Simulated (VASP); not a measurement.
# CdS (I4/mmm) in VASP: single point with r2SCAN

Aim: the single point of CdS with r2SCAN.

All numbers are computed with VASP 6.6.1; they aren't measurements. Logs are shortened: lines on timing, memory, paths and dates and some standing lists are left out, and cuts for length are marked.

## 1. The cell of the first run

Symmetry: I4/mmm, No. 139, tetragonal system. The conventional cell has a = 3.626 Å, b = 3.626 Å, c = 5.454 Å, α = 90.00°, β = 90.00°, γ = 90.00°. Cd (site symmetry 4/mmm) has 6 S at 2.56 to 2.73 Å within 3.4 Å. S (site symmetry 4/mmm) has 6 Cd at 2.56 to 2.73 Å within 3.4 Å.

## 2. Single point, r2SCAN (biaxial xy strain -6.0%)

Contents of POSCAR:

```
CdS
1.0
    0.0000000000      2.5639879845      2.7267765442
    2.5639879845      0.0000000000      2.7267765442
    2.5639879845      2.5639879845      0.0000000000
Cd S
1 1
Direct
    0.0000000000      0.0000000000      0.0000000000
    0.5000000000      0.5000000000      0.5000000000
```

Contents of INCAR.step1:

```
PREC     = Accurate       # precision mode
ENCUT    = 700            # plane-wave cutoff, eV
ISMEAR   = -1             # smearing method
SIGMA    = 0.02           # smearing width, eV
LREAL    = False          # projectors in reciprocal space
LASPH    = True           # aspherical terms in the spheres
NELM     = 120            # most SCF steps
NBANDS   = 20             # bands
GGA      = PE             # functional
ALGO     = Normal         # electronic algorithm
EDIFF    = 1E-5           # SCF threshold, eV
LWAVE    = True           # write WAVECAR
LCHARG   = False          # write CHGCAR
GGA_COMPAT= False
```

Contents of INCAR.step2:

```
PREC     = Accurate       # precision mode
ENCUT    = 700            # plane-wave cutoff, eV
EDIFF    = 1E-6           # SCF threshold, eV
ISMEAR   = -1             # smearing method
SIGMA    = 0.02           # smearing width, eV
LREAL    = False          # projectors in reciprocal space
LASPH    = True           # aspherical terms in the spheres
NELM     = 120            # most SCF steps
ALGO     = Normal         # electronic algorithm
ISIF     = 2              # what is computed and relaxed
LWAVE    = False          # write WAVECAR
LCHARG   = False          # write CHGCAR
METAGGA  = R2SCAN         # meta-GGA
LMIXTAU  = True         
NBANDS   = 20             # bands
ISTART   = 1            
GGA_COMPAT= False
```

Contents of KPOINTS:

```
regular mesh
0
Gamma
  8 8 8
```

Potentials or basis: VASP PAW PBE potentials, release 64 (Cd_sv_GW, S).

The run is started by

```console
> cat potpaw_PBE.64/Cd_sv_GW/POTCAR potpaw_PBE.64/S/POTCAR > POTCAR
> cp INCAR.step1 INCAR
> mpirun -np 1 vasp_std > vasp.out
> cp INCAR.step2 INCAR
> mpirun -np 1 vasp_std > vasp.out
```

OUTCAR:

```text
PREC = Accurate
   ENCUT = 700
   EDIFF = 1E-6
   ISMEAR = -1
   LREAL = False
   LASPH = True
   NELM = 120
   ISIF = 2
   METAGGA = R2SCAN
   ISTART = 1

 ion  position               nearest neighbor table
   1  0.000  0.000  0.000-   2 2.56   2 2.56   2 2.56   2 2.56   2 2.73   2 2.73
   2  0.500  0.500  0.500-   1 2.56   1 2.56   1 2.56   1 2.56   1 2.73   1 2.73

  LATTYP: Found a body centered tetragonal cell.
 ALAT       =     3.6260265814
 C/A-ratio  =     1.5040025124

  Lattice vectors:

 A1 = (  -2.5639879845,   0.0000000000,   2.7267765442)
 A2 = (   2.5639879845,   0.0000000000,   2.7267765442)
 A3 = (   0.0000000000,   2.5639879845,  -2.7267765442)

Analysis of symmetry for initial positions (statically):
=====================================================================
 Subroutine PRICEL returns:
 Original cell was already a primitive cell.

 Routine SETGRP: Setting up the symmetry group for a
 body centered tetragonal supercell.

 Subroutine GETGRP returns: Found 16 space group operations
 (whereof 16 operations were pure point group operations)
 out of a pool of 16 trial point group operations.

The static configuration has the point symmetry D_4h.

Analysis of symmetry for dynamics (positions and initial velocities):
=====================================================================
 Subroutine PRICEL returns:
 Original cell was already a primitive cell.

 Routine SETGRP: Setting up the symmetry group for a
 body centered tetragonal supercell.

 Subroutine GETGRP returns: Found 16 space group operations
 (whereof 16 operations were pure point group operations)
 out of a pool of 16 trial point group operations.

The dynamic configuration has the point symmetry D_4h.

 Subroutine INISYM returns: Found 16 space group operations
 (whereof 16 operations are pure point group operations),
 and found     1 'primitive' translations

----------------------------------------------------------------------------------------

                                     Primitive cell

  volume of cell :      35.8518

  direct lattice vectors                    reciprocal lattice vectors
     0.000000000  2.563987985  2.726776544    -0.195008714  0.195008714  0.183366694
     2.563987985  0.000000000  2.726776544     0.195008714 -0.195008714  0.183366694
     2.563987985  2.563987985  0.000000000     0.195008714  0.195008714 -0.183366694

  length of vectors
     3.742905917  3.742905917  3.626026581     0.331179923  0.331179923  0.331179923

  position of ions in fractional coordinates (direct lattice)
     0.000000000  0.000000000  0.000000000
     0.500000000  0.500000000  0.500000000

  ion indices of the primitive-cell ions
   primitive index   ion index
                 1           1
                 2           2

----------------------------------------------------------------------------------------

 KPOINTS: regular mesh

Automatic generation of k-mesh.
 Grid dimensions read from file:
 generate k-points for:    8    8    8

 Generating k-lattice:

  Cartesian coordinates                     Fractional coordinates (reciprocal lattice)
    -0.024376089  0.024376089  0.022920837     0.125000000 -0.000000000  0.000000000
     0.024376089 -0.024376089  0.022920837    -0.000000000  0.125000000  0.000000000
     0.024376089  0.024376089 -0.022920837     0.000000000  0.000000000  0.125000000

  Length of vectors
     0.041397490  0.041397490  0.041397490

  Shift w.r.t. Gamma in fractional coordinates (k-lattice)
     0.000000000  0.000000000  0.000000000

 Subroutine IBZKPT returns following result:
 ===========================================

 Found     59 irreducible k-points:

 Following reciprocal coordinates:
            Coordinates               Weight
  0.000000  0.000000  0.000000      1.000000
  0.125000 -0.000000  0.000000      8.000000
  0.250000 -0.000000  0.000000      8.000000
  0.375000 -0.000000  0.000000      8.000000
  0.500000 -0.000000  0.000000      4.000000
  0.125000  0.125000  0.000000      2.000000
[... 16 lines left out ...]
  0.250000 -0.000000  0.125000     16.000000
  0.375000 -0.000000  0.125000     16.000000
 [... further k-points ...]
   k-points           NKPTS =     59   k-points in BZ     NKDIM =     59   number of bands    NBANDS=     20
   number of dos      NEDOS =    301   number of ions     NIONS =      2
   total plane-waves  NPLWV =  32768
   dimension x,y,z NGX =    32 NGY =   32 NGZ =   32
   dimension x,y,z NGXF=    64 NGYF=   64 NGZF=   64
   ions per type =               1   1
   NGX,Y,Z   is equivalent  to a cutoff of  14.21, 14.21, 14.67 a.u.
   NGXF,Y,Z  is equivalent  to a cutoff of  28.43, 28.43, 29.34 a.u.
 SYSTEM =  unknown system
   PREC   = accura    normal or accurate (medium, high low for compatibility)
   ISTART =      1    job   : 0-new  1-cont  2-samecut
   ICHARG =      0    charge: 1-file 2-atom 10-const
   ISPIN  =      1    spin polarized calculation?
   LNONCOLLINEAR =      F non collinear calculations
   LSORBIT =      F    spin-orbit coupling
   LASPH  =      T    aspherical Exc in radial PAW
   ENCUT  =  700.0 eV  51.45 Ry    7.17 a.u.   8.07  8.07  7.82*2*pi/ulx,y,z
   NELM   =    120;   NELMIN=  2; NELMDL=  0     # of ELM steps
   EDIFF  = 0.1E-05   stopping-criterion for ELM
   LREAL  =      F    real-space projection
   EDIFFG = 0.1E-04   stopping-criterion for IOM
   NSW    =      0    number of steps for IOM
   IBRION =     -1    ionic relax: 0-MD 1-quasi-New 2-CG
   NFREE  =      0    steps in history (QN), initial steepest desc. (CG)
   ISIF   =      2    stress and relaxation
   ISYM   =      2    0-nonsym 1-usesym 2-fastsym
   POTIM  = 0.5000    time-step for ionic-motion
   TEBEG  =    0.0;   TEEND  =   0.0 temperature during run
   PSTRESS=    0.0 pullay stress
   NELECT =      26.0000    total number of electrons
   NUPDOWN=      -1.0000    fix difference up-down
   EMIN   =  10.00;   EMAX   =-10.00  energy-range for DOS
   EFERMI =   0.00;   METHOD = LEGACY
   ISMEAR =    -1;   SIGMA  =   0.02  broadening in eV -4-tet -1-fermi 0-gaus
   EFERMI_NEDOS =   21; number of points for ismear=-14 and -15
   IALGO  =     38    algorithm
   IMIX   =      4    mixing-type and parameters
     AMIX     =   0.40;   BMIX     =  1.00
     AMIX_MAG =   1.60;   BMIX_MAG =  1.00
  volume/ion in A,a.u.               =      17.93       120.97
  Fermi-wavevector in a.u.,A,eV,Ry     =   1.470829  2.779463 29.433989  2.163337
  Thomas-Fermi vector in A             =   2.586038
   LORBIT       =      0    0 simple, 1 ext, 2 COOP (PROOUT), +10 PAW based schemes
   METAGGA = R2SCAN    functional components
   LHFCALC =     F    Hartree Fock is set to
   AEXX    =    0.0000 exact exchange contribution
   IVDW    =     0    specifies the selected vdW correction
   LEPSILON=     F    determine dielectric tensor
   LRPA    =     F    only Hartree local field effects (RPA)
 non-spin polarized calculation
  energy-cutoff  :      700.00
  volume of cell :       35.85
 maximum number of plane-waves:      1521
   NGX = 17   NGY = 17   NGZ = 15

 number of electron      25.9999999 magnetization

 Free energy of the ion-electron system (eV)
  ---------------------------------------------------
  ext. energy  EPLUGINS =         0.00000000
  ---------------------------------------------------
  free energy    TOTEN  =       -29.37075421 eV

  energy without entropy =      -29.37075371  energy(sigma->0) =      -29.37075396

 E-fermi :   6.6572     XC(G=0): -11.8428

 val. band max:        6.4666103674   @ k =   0.5000  -0.0000   0.0000
 cond. band min:       6.8323706331   @ k =   0.5000   0.0000   0.5000
 fundamental gap:      0.3657602656
 Fermi energy:         6.6572110957

 k-point     1 :       0.0000    0.0000    0.0000
  band No.  band energies     occupation
      1     -98.4389      2.00000
      2     -58.6140      2.00000
      3     -58.6046      2.00000
      4     -58.6046      2.00000
      5      -8.1412      2.00000
      6      -2.1104      2.00000
[... 12 lines left out ...]
     19      18.2608      0.00000
     20      18.7271      0.00000

 k-point     2 :       0.1250   -0.0000    0.0000
  band No.  band energies     occupation
      1     -98.4389      2.00000
      2     -58.6142      2.00000
      3     -58.6051      2.00000
      4     -58.6047      2.00000
      5      -7.9691      2.00000
      6      -2.1295      2.00000
[... 12 lines left out ...]
     19      17.9212      0.00000
     20      18.7621      0.00000

 k-point     3 :       0.2500   -0.0000    0.0000
  band No.  band energies     occupation
      1     -98.4388      2.00000
      2     -58.6147      2.00000
      3     -58.6062      2.00000
      4     -58.6048      2.00000
      5      -7.5000      2.00000
      6      -2.3244      2.00000
[... 12 lines left out ...]
     19      17.8152      0.00000
     20      18.6070      0.00000

 k-point     4 :       0.3750   -0.0000    0.0000
  band No.  band energies     occupation
      1     -98.4388      2.00000
      2     -58.6152      2.00000
      3     -58.6072      2.00000
      4     -58.6049      2.00000
      5      -6.9151      2.00000
      6      -2.5050      2.00000
[... 12 lines left out ...]
     19      18.8753      0.00000
     20      19.3718      0.00000

 k-point     5 :       0.5000   -0.0000    0.0000
  band No.  band energies     occupation
      1     -98.4388      2.00000
      2     -58.6154      2.00000
      3     -58.6076      2.00000
      4     -58.6050      2.00000
      5      -6.6152      2.00000
      6      -2.5918      2.00000
[... 12 lines left out ...]
     19      19.8689      0.00000
     20      20.0433      0.00000
[... 353 lines left out ...]
      6      -2.3033      2.00000
[... 12 lines left out ...]
     19      21.8231      0.00000
     20      21.8252      0.00000

 k-point    22 :       0.1250    0.0000    0.1250
  band No.  band energies     occupation
      1     -98.4389      2.00000
      2     -58.6142      2.00000
      3     -58.6052      2.00000
      4     -58.6050      2.00000
      5      -7.8999      2.00000
      6      -2.2393      2.00000
[... 12 lines left out ...]
     19      19.1564      0.00000
     20      19.8939      0.00000

 k-point    23 :       0.2500   -0.0000    0.1250
  band No.  band energies     occupation
      1     -98.4389      2.00000
      2     -58.6145      2.00000
      3     -58.6061      2.00000
      4     -58.6051      2.00000
      5      -7.5411      2.00000
      6      -2.4077      2.00000
[... 12 lines left out ...]
     19      18.9837      0.00000
     20      20.2399      0.00000

 k-point    24 :       0.3750   -0.0000    0.1250
  band No.  band energies     occupation
      1     -98.4388      2.00000
      2     -58.6150      2.00000
      3     -58.6072      2.00000
      4     -58.6052      2.00000
      5      -7.0321      2.00000
      6      -2.5085      2.00000
[... 12 lines left out ...]
     19      19.7526      0.00000
     20      20.3626      0.00000

 [... further k-points ...]

------------------------ aborting loop because EDIFF is reached ----------------------------------------

  FORCE on cell =-STRESS in cart. coord.  units (eV):
  Direction    XX          YY          ZZ          XY          YZ          ZX
  --------------------------------------------------------------------------------------
  -------------------------------------------------------------------------------------
  Total        3.9045514      3.9045514      1.6916754      0.0000000      0.0000000      0.0000000
  in kB      174.4898671    174.4898671     75.5990065      0.0000000      0.0000000      0.0000000
  external PRESSURE =     141.5262469 kB  Pullay stress =       0.0000000 kB

 VOLUME and BASIS-vectors are now :
 -----------------------------------------------------------------------------
  energy-cutoff  :      700.00
  volume of cell :       35.85
      direct lattice vectors                 reciprocal lattice vectors
     0.000000000  2.563987985  2.726776544    -0.195008714  0.195008714  0.183366694
     2.563987985  0.000000000  2.726776544     0.195008714 -0.195008714  0.183366694
     2.563987985  2.563987985  0.000000000     0.195008714  0.195008714 -0.183366694

 POSITION                                       TOTAL-FORCE (eV/Angst)
 -----------------------------------------------------------------------------------
      0.00000      0.00000      0.00000         0.000000     -0.000000      0.000000
      2.56399      2.56399      2.72678        -0.000000      0.000000     -0.000000
 -----------------------------------------------------------------------------------
    total drift:                                0.000000     -0.000000     -0.000000

  FREE ENERGIE OF THE ION-ELECTRON SYSTEM (eV)
  ---------------------------------------------------
  free  energy   TOTEN  =       -29.3707542150 eV

  energy  without entropy=      -29.3707537101  energy(sigma->0) =      -29.37075396
```

Wall time 3.5 min (1 thread of Intel Xeon Platinum 8488C (Sapphire Rapids), shared host); peak memory 0.24 GiB.

What came out:

* Free energy: -29.3708 eV
* Pressure: 14.2 GPa
* Band gap on the k mesh: 0.37 eV (least direct gap 3.17 eV)

Levels at points of the mesh, in eV from the valence-band top:
| k point | band 9 | band 10 | band 11 | band 12 | band 13 | band 14 | band 15 | band 16 | band 17 | band 18 |
| --- | --- | --- | --- | --- | --- | --- | --- | --- | --- | --- |
| (0.00, 0.00, 0.00) | -8.46 | -8.46 | -1.48 | -1.48 | -1.16 | 2.05 | 9.33 | 9.63 | 9.63 | 11.49 |
| (0.50, 0.00, 0.00) | -8.21 | -8.18 | -5.77 | -0.46 | 0.00 | 3.58 | 5.82 | 6.42 | 8.60 | 13.13 |
| (0.50, 0.50, 0.00) | -8.12 | -7.21 | -5.52 | -2.88 | -2.88 | 0.80 | 6.27 | 11.03 | 13.25 | 13.25 |
| (0.50, 0.00, 0.50) | -8.08 | -6.98 | -5.53 | -3.42 | -2.81 | 0.37 | 5.88 | 11.46 | 12.05 | 13.75 |

Caveat: the cell differs from its parent crystal (biaxial xy strain -6.0%); the stress differs along the axes, from 8 to 17 GPa; the structure was generated, so it needn't be the stable form of CdS; semilocal functionals underestimate gaps, and a narrow one can read as zero; the PAW data sets were made with another functional, which shifts forces and pressure a little.
